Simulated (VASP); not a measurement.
# KMgF3 (Pm-3m) in VASP: single point with PBE

Aim: the single point of KMgF3 with PBE.

Program: VASP 6.6.1. These are calculated values, not measurements. Logs are shortened: lines on timing, memory, paths and dates and some standing lists are left out, and cuts for length are marked.

## 1. The cell of the first run

It takes space group Pm-3m (No. 221, cubic). The conventional cell has a = 4.002 Å, b = 4.002 Å, c = 4.002 Å, α = 90.00°, β = 90.00°, γ = 90.00°. K (site symmetry m-3m) has 12 F at 2.83 Å and 8 Mg at 3.47 Å within 3.7 Å. Mg (site symmetry m-3m) has 6 F at 2.00 Å within 2.7 Å. F (site symmetry 4/mmm) has 2 Mg at 2.00 Å within 2.7 Å.

## 2. Single point, PBE

POSCAR reads:

```
KMgF3
1.0
    4.0023400000      0.0000000000      0.0000000000
    0.0000000000      4.0023400000      0.0000000000
    0.0000000000      0.0000000000      4.0023400000
K Mg F
1 1 3
Direct
    0.5000000000      0.5000000000      0.5000000000
    0.0000000000      0.0000000000      0.0000000000
    0.5000000000      0.0000000000      0.0000000000
    0.0000000000      0.5000000000      0.0000000000
    0.0000000000      0.0000000000      0.5000000000
```

INCAR.step1 reads:

```
SYSTEM = KMgF3
PREC = Accurate ; ENCUT = 520
EDIFF = 1E-6 ; ISMEAR = -1
SIGMA = 0.0196 ; LREAL = .FALSE.
LASPH = .TRUE. ; NELM = 120
ALGO = Normal ; ISIF = 2
LWAVE = .FALSE. ; LCHARG = .TRUE.
GGA = PE ; NBANDS = 24
GGA_COMPAT = .FALSE. ; NEDOS = 2001
LORBIT = 11
```

KPOINTS.step1 reads:

```
Automatic mesh
0
G
  6 6 6
  0 0 0
```

INCAR.step2 reads:

```
SYSTEM = KMgF3
PREC = Accurate ; ENCUT = 520
EDIFF = 1E-6 ; ISMEAR = -5
SIGMA = 0.0196 ; LREAL = .FALSE.
LASPH = .TRUE. ; NELM = 120
ALGO = Normal ; ISIF = 2
LWAVE = .FALSE. ; LCHARG = .FALSE.
GGA = PE ; LORBIT = 11
NEDOS = 1001 ; ICHARG = 11
GGA_COMPAT = .FALSE.
```

KPOINTS.step2 reads:

```
Automatic mesh
0
G
  9 9 9
  0 0 0
```

Potentials or basis: VASP PAW PBE potentials, release 64 (K_sv, Mg, F).

Command:

```console
> cat potpaw_PBE.64/K_sv/POTCAR potpaw_PBE.64/Mg/POTCAR potpaw_PBE.64/F/POTCAR > POTCAR
> cp INCAR.step1 INCAR
> cp KPOINTS.step1 KPOINTS
> mpirun -np 1 vasp_std > vasp.out
> cp INCAR.step2 INCAR
> cp KPOINTS.step2 KPOINTS
> mpirun -np 1 vasp_std > vasp.out
```

OUTCAR:

```text
SYSTEM = KMgF3
   PREC = Accurate
   ENCUT = 520
   EDIFF = 1E-6
   ISMEAR = -5
   LREAL = .FALSE.
   LASPH = .TRUE.
   NELM = 120
   ISIF = 2
   GGA = PE
   LORBIT = 11
   ICHARG = 11

 ion  position               nearest neighbor table
   1  0.500  0.500  0.500-   3 2.83   4 2.83   5 2.83   3 2.83   4 2.83   3 2.83   5 2.83   3 2.83
                             4 2.83   5 2.83   4 2.83   5 2.83   2 3.47   2 3.47   2 3.47   2 3.47
   2  0.000  0.000  0.000-   3 2.00   4 2.00   5 2.00   5 2.00   4 2.00   3 2.00   1 3.47   1 3.47
                             1 3.47   1 3.47   1 3.47   1 3.47   1 3.47   1 3.47
   3  0.500  0.000  0.000-   2 2.00   2 2.00   1 2.83   1 2.83   1 2.83   1 2.83
   4  0.000  0.500  0.000-   2 2.00   2 2.00   1 2.83   1 2.83   1 2.83   1 2.83
   5  0.000  0.000  0.500-   2 2.00   2 2.00   1 2.83   1 2.83   1 2.83   1 2.83

  LATTYP: Found a simple cubic cell.
 ALAT       =     4.0023400000

  Lattice vectors:

 A1 = (   4.0023400000,   0.0000000000,   0.0000000000)
 A2 = (   0.0000000000,   4.0023400000,   0.0000000000)
 A3 = (   0.0000000000,   0.0000000000,   4.0023400000)

Analysis of symmetry for initial positions (statically):
=====================================================================
 Subroutine PRICEL returns:
 Original cell was already a primitive cell.

 Routine SETGRP: Setting up the symmetry group for a
 simple cubic supercell.

 Subroutine GETGRP returns: Found 48 space group operations
 (whereof 48 operations were pure point group operations)
 out of a pool of 48 trial point group operations.

The static configuration has the point symmetry O_h .

Analysis of symmetry for dynamics (positions and initial velocities):
=====================================================================
 Subroutine PRICEL returns:
 Original cell was already a primitive cell.

 Routine SETGRP: Setting up the symmetry group for a
 simple cubic supercell.

 Subroutine GETGRP returns: Found 48 space group operations
 (whereof 48 operations were pure point group operations)
 out of a pool of 48 trial point group operations.

The dynamic configuration has the point symmetry O_h .

 Subroutine INISYM returns: Found 48 space group operations
 (whereof 48 operations are pure point group operations),
 and found     1 'primitive' translations

----------------------------------------------------------------------------------------

                                     Primitive cell

  volume of cell :      64.1124

  direct lattice vectors                    reciprocal lattice vectors
     4.002340000  0.000000000  0.000000000     0.249853836  0.000000000  0.000000000
     0.000000000  4.002340000  0.000000000     0.000000000  0.249853836  0.000000000
     0.000000000  0.000000000  4.002340000     0.000000000  0.000000000  0.249853836

  length of vectors
     4.002340000  4.002340000  4.002340000     0.249853836  0.249853836  0.249853836

  position of ions in fractional coordinates (direct lattice)
     0.500000000  0.500000000  0.500000000
     0.000000000  0.000000000  0.000000000
     0.500000000  0.000000000  0.000000000
     0.000000000  0.500000000  0.000000000
     0.000000000  0.000000000  0.500000000

  ion indices of the primitive-cell ions
   primitive index   ion index
                 1           1
                 2           2
                 3           3
                 4           4
                 5           5

----------------------------------------------------------------------------------------

 KPOINTS: Automatic mesh

Automatic generation of k-mesh.
 Grid dimensions read from file:
 generate k-points for:    9    9    9

 Generating k-lattice:

  Cartesian coordinates                     Fractional coordinates (reciprocal lattice)
     0.027761537  0.000000000  0.000000000     0.111111111  0.000000000  0.000000000
     0.000000000  0.027761537  0.000000000     0.000000000  0.111111111  0.000000000
     0.000000000  0.000000000  0.027761537     0.000000000  0.000000000  0.111111111

  Length of vectors
     0.027761537  0.027761537  0.027761537

  Shift w.r.t. Gamma in fractional coordinates (k-lattice)
     0.000000000  0.000000000  0.000000000

 TETIRR: Found    353 inequivalent tetrahedra from     4374

 Subroutine IBZKPT returns following result:
 ===========================================

 Found     35 irreducible k-points:

 Following reciprocal coordinates:
            Coordinates               Weight
  0.000000  0.000000  0.000000      1.000000
  0.111111  0.000000  0.000000      6.000000
  0.222222  0.000000  0.000000      6.000000
  0.333333  0.000000  0.000000      6.000000
  0.444444  0.000000  0.000000      6.000000
  0.111111  0.111111  0.000000     12.000000
[... 16 lines left out ...]
  0.333333  0.333333  0.111111     24.000000
  0.444444  0.333333  0.111111     48.000000
 [... further k-points ...]
   k-points           NKPTS =     35   k-points in BZ     NKDIM =     35   number of bands    NBANDS=     20
   number of dos      NEDOS =   1001   number of ions     NIONS =      5
   total plane-waves  NPLWV =  27000
   dimension x,y,z NGX =    30 NGY =   30 NGZ =   30
   dimension x,y,z NGXF=    60 NGYF=   60 NGZF=   60
   ions per type =               1   1   3
   NGX,Y,Z   is equivalent  to a cutoff of  12.46, 12.46, 12.46 a.u.
   NGXF,Y,Z  is equivalent  to a cutoff of  24.92, 24.92, 24.92 a.u.
 SYSTEM =  KMgF3
   PREC   = accura    normal or accurate (medium, high low for compatibility)
   ISTART =      0    job   : 0-new  1-cont  2-samecut
   ICHARG =     11    charge: 1-file 2-atom 10-const
   ISPIN  =      1    spin polarized calculation?
   LNONCOLLINEAR =      F non collinear calculations
   LSORBIT =      F    spin-orbit coupling
   LASPH  =      T    aspherical Exc in radial PAW
   ENCUT  =  520.0 eV  38.22 Ry    6.18 a.u.   7.44  7.44  7.44*2*pi/ulx,y,z
   NELM   =    120;   NELMIN=  2; NELMDL=  0     # of ELM steps
   EDIFF  = 0.1E-05   stopping-criterion for ELM
   LREAL  =      F    real-space projection
   EDIFFG = 0.1E-04   stopping-criterion for IOM
   NSW    =      0    number of steps for IOM
   IBRION =     -1    ionic relax: 0-MD 1-quasi-New 2-CG
   NFREE  =      0    steps in history (QN), initial steepest desc. (CG)
   ISIF   =      2    stress and relaxation
   ISYM   =      2    0-nonsym 1-usesym 2-fastsym
   POTIM  = 0.5000    time-step for ionic-motion
   TEBEG  =    0.0;   TEEND  =   0.0 temperature during run
   PSTRESS=    0.0 pullay stress
   NELECT =      32.0000    total number of electrons
   NUPDOWN=      -1.0000    fix difference up-down
   EMIN   =  10.00;   EMAX   =-10.00  energy-range for DOS
   EFERMI =   0.00;   METHOD = LEGACY
   ISMEAR =    -5;   SIGMA  =   0.02  broadening in eV -4-tet -1-fermi 0-gaus
   EFERMI_NEDOS =   21; number of points for ismear=-14 and -15
   IALGO  =     38    algorithm
   IMIX   =      4    mixing-type and parameters
     AMIX     =   0.40;   BMIX     =  1.00
     AMIX_MAG =   1.60;   BMIX_MAG =  1.00
  volume/ion in A,a.u.               =      12.82        86.53
  Fermi-wavevector in a.u.,A,eV,Ry     =   1.298606  2.454010 22.944571  1.686378
  Thomas-Fermi vector in A             =   2.429924
   LORBIT       =     11    0 simple, 1 ext, 2 COOP (PROOUT), +10 PAW based schemes
   GGA     = PE    functional components
   LHFCALC =     F    Hartree Fock is set to
   AEXX    =    0.0000 exact exchange contribution
   IVDW    =     0    specifies the selected vdW correction
   LEPSILON=     F    determine dielectric tensor
   LRPA    =     F    only Hartree local field effects (RPA)
 non-spin polarized calculation
 Fermi weights with tetrahedron method with Bloechl corrections
  energy-cutoff  :      520.00
  volume of cell :       64.11
 maximum number of plane-waves:      1751
 NGX is ok and might be reduce to    30

 number of electron      31.9999957 magnetization

 Free energy of the ion-electron system (eV)
  ---------------------------------------------------
  ext. energy  EPLUGINS =         0.00000000
  ---------------------------------------------------
  free energy    TOTEN  =       -24.43015256 eV

  energy without entropy =      -24.43015256  energy(sigma->0) =      -24.43015256

 E-fermi :  -1.6769     XC(G=0):  -9.6229

 val. band max:       -1.6828530104   @ k =   0.4444   0.4444   0.4444
 cond. band min:       5.5487473535   @ k =   0.0000   0.0000   0.0000
 fundamental gap:      7.2316003639
 Fermi energy:        -1.6768788915

 k-point     1 :       0.0000    0.0000    0.0000
  band No.  band energies     occupation
      1     -27.3417      2.00000
      2     -21.7496      2.00000
      3     -21.1125      2.00000
      4     -21.1125      2.00000
      5     -10.8322      2.00000
      6     -10.8322      2.00000
[... 12 lines left out ...]
     19       8.4007      0.00000
     20      10.5420      0.00000

 k-point     2 :       0.1111    0.0000    0.0000
  band No.  band energies     occupation
      1     -27.3387      2.00000
      2     -21.7365      2.00000
      3     -21.1289      2.00000
      4     -21.1113      2.00000
      5     -10.8309      2.00000
      6     -10.8261      2.00000
[... 12 lines left out ...]
     19       8.5323      0.00000
     20      10.6023      0.00000
[... 465 lines left out ...]
      3     -21.2593      2.00000
      4     -21.1930      2.00000
      5     -10.8932      2.00000
      6     -10.8561      2.00000
[... 12 lines left out ...]
     19      10.0491      0.00000
     20      10.5592      0.00000

 k-point    24 :       0.4444    0.3333    0.1111
  band No.  band energies     occupation
      1     -27.3002      2.00000
      2     -21.4551      2.00000
      3     -21.2949      2.00000
      4     -21.2087      2.00000
      5     -10.8982      2.00000
      6     -10.8803      2.00000
[... 12 lines left out ...]
     19      10.2254      0.00000
     20      10.4300      0.00000

 [... further k-points ...]

------------------------ aborting loop because EDIFF is reached ----------------------------------------

  FORCE on cell =-STRESS in cart. coord.  units (eV):
  Direction    XX          YY          ZZ          XY          YZ          ZX
  --------------------------------------------------------------------------------------
  -------------------------------------------------------------------------------------
  Total        0.9546990      0.9546990      0.9546990     -0.0000000     -0.0000000      0.0000000
  in kB       23.8580581     23.8580581     23.8580581     -0.0000000     -0.0000000      0.0000000
  external PRESSURE =      23.8580581 kB  Pullay stress =       0.0000000 kB

 VOLUME and BASIS-vectors are now :
 -----------------------------------------------------------------------------
  energy-cutoff  :      520.00
  volume of cell :       64.11
      direct lattice vectors                 reciprocal lattice vectors
     4.002340000  0.000000000  0.000000000     0.249853836  0.000000000  0.000000000
     0.000000000  4.002340000  0.000000000     0.000000000  0.249853836  0.000000000
     0.000000000  0.000000000  4.002340000     0.000000000  0.000000000  0.249853836

 POSITION                                       TOTAL-FORCE (eV/Angst)
 -----------------------------------------------------------------------------------
      2.00117      2.00117      2.00117         0.000000      0.000000      0.000000
      0.00000      0.00000      0.00000         0.000000      0.000000      0.000000
      2.00117      0.00000      0.00000         0.000000      0.000000      0.000000
      0.00000      2.00117      0.00000         0.000000      0.000000      0.000000
      0.00000      0.00000      2.00117         0.000000      0.000000      0.000000
 -----------------------------------------------------------------------------------
    total drift:                                0.000000     -0.000000      0.000000

  FREE ENERGIE OF THE ION-ELECTRON SYSTEM (eV)
  ---------------------------------------------------
  free  energy   TOTEN  =       -24.4301525577 eV

  energy  without entropy=      -24.4301525577  energy(sigma->0) =      -24.43015256

 total charge

# of ion       s       p       d       tot
------------------------------------------
    1        1.956   5.594   0.027   7.577
    2        0.124   0.156   0.077   0.357
    3        1.730   4.408   0.000   6.138
    4        1.730   4.408   0.000   6.138
    5        1.730   4.408   0.000   6.138
--------------------------------------------------
tot          7.271  18.974   0.104  26.348
```

It took 70 s on 1 thread of Intel Xeon (Emerald Rapids), shared host; peak memory 0.18 GiB.

What came out:

```yaml
Valence_electrons_inside_the_program's_atomic_spheres: K 7.58; Mg 0.36; F 6.14
```

Levels at points of the mesh, in eV from the valence-band top:
| k point | band 14 | band 15 | band 16 | band 17 | band 18 | band 19 |
| --- | --- | --- | --- | --- | --- | --- |
| (0.00, 0.00, 0.00) | -0.30 | -0.30 | -0.30 | 7.23 | 10.08 | 10.08 |
